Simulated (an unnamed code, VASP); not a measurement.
## One calculation of MgCdSe, two programs

The input INCAR:

```
PREC     = Accurate       # precision mode
ENCUT    = 600            # plane-wave cutoff, eV
EDIFF    = 1E-6           # SCF threshold, eV
ISMEAR   = 0              # smearing method
SIGMA    = 0.1            # smearing width, eV
LREAL    = False          # projectors in reciprocal space
LASPH    = True           # aspherical terms in the spheres
NELM     = 100            # most SCF steps
ALGO     = Normal         # electronic algorithm
ISIF     = 3              # what is computed and relaxed
LWAVE    = False          # write WAVECAR
LCHARG   = False          # write CHGCAR
GGA      = PE             # functional
IBRION   = 2              # ionic algorithm
NSW      = 90             # ionic steps
EDIFFG   = -0.04          # ionic threshold
```

File KPOINTS:

```
Automatic mesh
0
Gamma
  4 4 4
```

The input POSCAR:

```
MgCdSe
1.0
    3.8445655600      0.0000000000      0.0000000000
    0.0000000000      3.8445655600      0.0000000000
    0.0000000000      0.0000000000      4.6633043800
Mg Cd Se
1 1 1
Direct
    0.5000000000      0.5000000000      0.5000000000
    0.5000000000      0.5000000000      0.0000000000
    0.0000000000      0.0000000000      0.0000000000
```

Input for the unnamed code:

```yaml
crystal:
  lattice:
    - [3.84456556, 0.0, 0.0]
    - [0.0, 3.84456556, 0.0]
    - [0.0, 0.0, 4.66330438]
  atoms:
    - { symbol: Mg, position: [0.5, 0.5, 0.5] }
    - { symbol: Cd, position: [0.5, 0.5, 0.0] }
    - { symbol: Se, position: [0.0, 0.0, 0.0] }
basis:
  ecutwfc: 420
kpoints:
  mp_grid: { grid: [4, 4, 4] }
hamiltonian:
  xc: pbe
scf:
  occupations: { method: gaussian, width: 0.1 }
  lower_state_search: "off"
output:
  forces: true
  stress: true
  eigenvalues: true
relax:
  adjacent_minimum: "off"
  f_tol: 0.04
  max_steps: 70
  cell: { stress_tol: 0.4 }
```

Alike in both runs: task relaxation of cell and atoms; functional PBE; k mesh 4 × 4 × 4; occupations gaussian, width 0.1 eV; no spin polarisation.

```csv
,VASP,unnamed code
version,VASP 6.6.1,unnamed code
potentials or method,"VASP PAW PBE potentials, release 64 (Mg, Cd, Se), cutoff 600 eV","scalar-relativistic, plane waves, PAW"
valence electrons in the cell,20,46
```

```tsv
	VASP	unnamed code	unnamed code less VASP
gap on the k mesh at the Fermi level, each at its own relaxed structure (eV)	none	none	-
relaxed volume (Å³/atom)	30.79	30.67	-0.120
relaxed cell length with the largest relative difference (Å)	3.945	3.938	-0.0074
```

A gap of «none» marks a metal or a gap that the smearing closes. VASP's potentials hold 20 valence electrons a cell and the unnamed code's 46, so a difference there can come from the potentials and not from the codes.

The k mesh is coarse, so the values compare programs but aren't converged. Noted on VASP's run: the volume moved by over 15 %.

Cost of the runs:

|  | unnamed code | VASP |
| --- | --- | --- |
| wall time | 27 s | not given |
| run on | 1 thread | 1 core |
| processor | Arm Neoverse V1 | Intel Xeon Platinum 8488C (Sapphire Rapids) |
| launch command | `dft run input.yaml --threads 1 --pin off --max-ram 2560MiB --backend cpu --events-out ev --progress --plain --runs-dir out` | `mpirun -np 1 vasp_std > vasp.out` |

Each run was timed once on a host shared with other jobs, which can slow it. The unnamed code's time covers its whole relaxation, of 10 steps. The unnamed code was a development build.
